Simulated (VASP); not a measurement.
Input of a VASP 6.6.1 run:

Contents of INCAR:

```
PREC = Accurate
ENCUT = 600
EDIFF = 1E-6
ISMEAR = 0
SIGMA = 0.2
LREAL = False
LASPH = True
NELM = 120
ALGO = Normal
ISIF = 2
LWAVE = False
LCHARG = False
GGA = PE
NBANDS = 42
GGA_COMPAT = False
```

Contents of KPOINTS:

```
Automatic mesh
0
Gamma
  4 4 4
```

POSCAR

```
Cd4O3
1.0
    0.0000000000      4.2768145568      4.2768145568
    4.2768145568      0.0000000000      4.2768145568
    4.2768145568      4.2768145568      0.0000000000
Cd O
4 3
Direct
    0.8877698900      0.8877698900      0.8877698900
    0.8877698900      0.8877698900      0.3366903299
    0.8877698900      0.3366903299      0.8877698900
    0.3366903299      0.8877698900      0.8877698900
    0.2500000000      0.2500000000      0.2500000000
    0.7500000000      0.7500000000      0.7500000000
    0.5000000000      0.5000000000      0.5000000000
```

Potentials or basis: VASP PAW PBE potentials, release 64 (Cd, O).

Run with:

```sh
$ cat potpaw_PBE.64/Cd/POTCAR potpaw_PBE.64/O/POTCAR > POTCAR
$ mpirun -np 1 vasp_std > vasp.out
```

Q: Estimate the largest force.

A: 0.129 eV/Å.

Q: What does it give for the band gap on the k mesh?

A: 0.04 eV (least direct gap 0.17 eV).

Q: What does it give for the pressure?

A: 1.0 GPa.

Forces in eV/Å, atoms in the order of the input:
```
Cd   0.074  0.074  0.074
Cd  -0.074 -0.074  0.074
Cd  -0.074  0.074 -0.074
Cd   0.074 -0.074 -0.074
O    0.000  0.000  0.000
O    0.000  0.000  0.000
O    0.000  0.000  0.000
```

Caveat: the smearing spreads over this small gap. A k mesh can miss the band edges.

Timing: the PBE single point behind this (7 atoms in its input) took 1.9 min on one MPI rank of Intel Xeon 8481C. The host was shared with other jobs, which can slow a run.
